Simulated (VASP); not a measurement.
# Au (Pm-3m) in VASP: single point with LDA

Aim: the single point of Au with LDA.

Program: VASP 6.6.1. These are calculated values, not measurements. Logs are shortened: lines on timing, memory, paths and dates and some standing lists are left out, and cuts for length are marked.

**1. The cell of the first run**

The structure is cubic, space group Pm-3m (No. 221). Conventional cell: a = 4.212 Å, b = 4.212 Å, c = 4.212 Å, α = 90.00°, β = 90.00°, γ = 90.00°. Within 5.5 Å of Au (site symmetry m-3m) lie 6 Au at 4.21 Å.

**2. Single point, LDA**

Input file INCAR:

```
SYSTEM = Au
PREC = Accurate
ENCUT = 500
EDIFF = 1E-6
ISMEAR = -1
SIGMA = 0.15
LREAL = .False.
LASPH = .True.
NELM = 120
ALGO = Normal
ISIF = 2
LWAVE = .False.
LCHARG = .False.
GGA = CA
NBANDS = 12
GGA_COMPAT = .False.
```

Input file KPOINTS:

```
Automatic mesh
0
Gamma
  6 6 6
  0 0 0
```

Input file POSCAR:

```
Au
1.0
    4.2116800000      0.0000000000      0.0000000000
    0.0000000000      4.2116800000      0.0000000000
    0.0000000000      0.0000000000      4.2116800000
Au
1
Direct
    0.5000000000      0.5000000000      0.5000000000
```

Potentials or basis: VASP PAW LDA potentials, release 64 (Au).

Run with:

```bash
cat potpaw_LDA.64/Au/POTCAR > POTCAR
mpirun -np 1 vasp_std > vasp.out
```

OUTCAR:

```text
SYSTEM = Au
   PREC = Accurate
   ENCUT = 500
   EDIFF = 1E-6
   ISMEAR = -1
   LREAL = .False.
   LASPH = .True.
   NELM = 120
   ISIF = 2
   GGA = CA

 ion  position               nearest neighbor table
   1  0.500  0.500  0.500-

  LATTYP: Found a simple cubic cell.
 ALAT       =     4.2116800000

  Lattice vectors:

 A1 = (   4.2116800000,   0.0000000000,   0.0000000000)
 A2 = (   0.0000000000,   4.2116800000,   0.0000000000)
 A3 = (   0.0000000000,   0.0000000000,   4.2116800000)

Analysis of symmetry for initial positions (statically):
=====================================================================
 Subroutine PRICEL returns:
 Original cell was already a primitive cell.

 Routine SETGRP: Setting up the symmetry group for a
 simple cubic supercell.

 Subroutine GETGRP returns: Found 48 space group operations
 (whereof 48 operations were pure point group operations)
 out of a pool of 48 trial point group operations.

The static configuration has the point symmetry O_h .

Analysis of symmetry for dynamics (positions and initial velocities):
=====================================================================
 Subroutine PRICEL returns:
 Original cell was already a primitive cell.

 Routine SETGRP: Setting up the symmetry group for a
 simple cubic supercell.

 Subroutine GETGRP returns: Found 48 space group operations
 (whereof 48 operations were pure point group operations)
 out of a pool of 48 trial point group operations.

The dynamic configuration has the point symmetry O_h .

 Subroutine INISYM returns: Found 48 space group operations
 (whereof 48 operations are pure point group operations),
 and found     1 'primitive' translations

----------------------------------------------------------------------------------------

                                     Primitive cell

  volume of cell :      74.7078

  direct lattice vectors                    reciprocal lattice vectors
     4.211680000  0.000000000  0.000000000     0.237434943  0.000000000  0.000000000
     0.000000000  4.211680000  0.000000000     0.000000000  0.237434943  0.000000000
     0.000000000  0.000000000  4.211680000     0.000000000  0.000000000  0.237434943

  length of vectors
     4.211680000  4.211680000  4.211680000     0.237434943  0.237434943  0.237434943
[... 77 lines left out ...]
   NSW    =      0    number of steps for IOM
   IBRION =     -1    ionic relax: 0-MD 1-quasi-New 2-CG
   NFREE  =      0    steps in history (QN), initial steepest desc. (CG)
   ISIF   =      2    stress and relaxation
   ISYM   =      2    0-nonsym 1-usesym 2-fastsym
   POTIM  = 0.5000    time-step for ionic-motion
   TEBEG  =    0.0;   TEEND  =   0.0 temperature during run
   PSTRESS=    0.0 pullay stress
   NELECT =      11.0000    total number of electrons
   NUPDOWN=      -1.0000    fix difference up-down
   EMIN   =  10.00;   EMAX   =-10.00  energy-range for DOS
   EFERMI =   0.00;   METHOD = LEGACY
   ISMEAR =    -1;   SIGMA  =   0.15  broadening in eV -4-tet -1-fermi 0-gaus
   EFERMI_NEDOS =   21; number of points for ismear=-14 and -15
   IALGO  =     38    algorithm
   IMIX   =      4    mixing-type and parameters
     AMIX     =   0.40;   BMIX     =  1.00
     AMIX_MAG =   1.60;   BMIX_MAG =  1.00
  volume/ion in A,a.u.               =      74.71       504.15
  Fermi-wavevector in a.u.,A,eV,Ry     =   0.864471  1.633613 10.167768  0.747310
  Thomas-Fermi vector in A             =   1.982572
   LORBIT       =      0    0 simple, 1 ext, 2 COOP (PROOUT), +10 PAW based schemes
   GGA     = CA    functional components
   LHFCALC =     F    Hartree Fock is set to
   AEXX    =    0.0000 exact exchange contribution
   IVDW    =     0    specifies the selected vdW correction
   LEPSILON=     F    determine dielectric tensor
   LRPA    =     F    only Hartree local field effects (RPA)
 non-spin polarized calculation
  energy-cutoff  :      500.00
  volume of cell :       74.71
 maximum number of plane-waves:      1924
 NGX is ok and might be reduce to    32
   NGX = 15   NGY = 15   NGZ = 15

 number of electron      11.0000003 magnetization

 Free energy of the ion-electron system (eV)
  ---------------------------------------------------
  ext. energy  EPLUGINS =         0.00000000
  ---------------------------------------------------
  free energy    TOTEN  =        -0.81703142 eV

  energy without entropy =       -0.73203100  energy(sigma->0) =       -0.77453121

 E-fermi :  -3.0402     XC(G=0):  -5.9900

 val. band max:       -3.0807436985   @ k =   0.3333   0.3333   0.0000
 cond. band min:      -2.9548745472   @ k =   0.5000   0.1667   0.1667
 fundamental gap:      0.1258691513
 Fermi energy:        -3.0402331331

 k-point     1 :       0.0000    0.0000    0.0000
  band No.  band energies     occupation
      1      -4.5946      1.99994
      2      -4.5617      1.99992
      3      -4.5617      1.99992
      4      -4.1897      1.99906
      5      -4.1897      1.99906
      6      -4.1897      1.99906
      7       4.9072      0.00000
      8       4.9072      0.00000
      9       4.9072      0.00000
     10       5.7912      0.00000
     11       7.9796      0.00000
     12       7.9796      0.00000
[... 271 lines left out ...]
 k-point    20 :       0.5000    0.5000    0.5000
  band No.  band energies     occupation
      1      -4.4363      1.99982
      2      -4.4363      1.99982
      3      -4.4363      1.99982
      4      -4.0792      1.99804
      5      -4.0792      1.99804
      6      -1.3829      0.00003
      7       2.3760      0.00000
      8       2.3760      0.00000
      9       2.3760      0.00000
     10       6.1453      0.00000
     11       6.1453      0.00000
     12       6.1453      0.00000

------------------------ aborting loop because EDIFF is reached ----------------------------------------

  FORCE on cell =-STRESS in cart. coord.  units (eV):
  Direction    XX          YY          ZZ          XY          YZ          ZX
  --------------------------------------------------------------------------------------
  -------------------------------------------------------------------------------------
  Total       -1.4065728     -1.4065728     -1.4065728      0.0000000     -0.0000000      0.0000000
  in kB      -30.1652348    -30.1652348    -30.1652348      0.0000000     -0.0000000      0.0000000
  external PRESSURE =     -30.1652348 kB  Pullay stress =       0.0000000 kB

 VOLUME and BASIS-vectors are now :
 -----------------------------------------------------------------------------
  energy-cutoff  :      500.00
  volume of cell :       74.71
      direct lattice vectors                 reciprocal lattice vectors
     4.211680000  0.000000000  0.000000000     0.237434943  0.000000000  0.000000000
     0.000000000  4.211680000  0.000000000     0.000000000  0.237434943  0.000000000
     0.000000000  0.000000000  4.211680000     0.000000000  0.000000000  0.237434943

 POSITION                                       TOTAL-FORCE (eV/Angst)
 -----------------------------------------------------------------------------------
      2.10584      2.10584      2.10584         0.000000      0.000000      0.000000
 -----------------------------------------------------------------------------------
    total drift:                                0.000000     -0.000000     -0.000000

  FREE ENERGIE OF THE ION-ELECTRON SYSTEM (eV)
  ---------------------------------------------------
  free  energy   TOTEN  =        -0.8170314232 eV

  energy  without entropy=       -0.7320310027  energy(sigma->0) =       -0.77453121
```

stdout:

```text
POSCAR found type information on POSCAR Au
 POSCAR found :  1 types and       1 ions
 scaLAPACK will be used
 LDA part: xc-table for (Slater(with rela. corr.)+CA(PZ))
 , standard interpolation
 POSCAR, INCAR and KPOINTS ok, starting setup
 FFT: planning ... GRIDC
 FFT: planning ... GRID_SOFT
 FFT: planning ... GRID
 WAVECAR not read
 entering main loop
```

Wall time 9 s (1 thread of Intel Xeon 6975P-C, shared host); peak memory 0.16 GiB.

Results:

| Item | Value |
| --- | --- |
| Free energy | -0.8170 eV |
| Pressure | -3.0 GPa |

Caveat: spin-orbit coupling is left out, which moves the levels of the heavy elements.
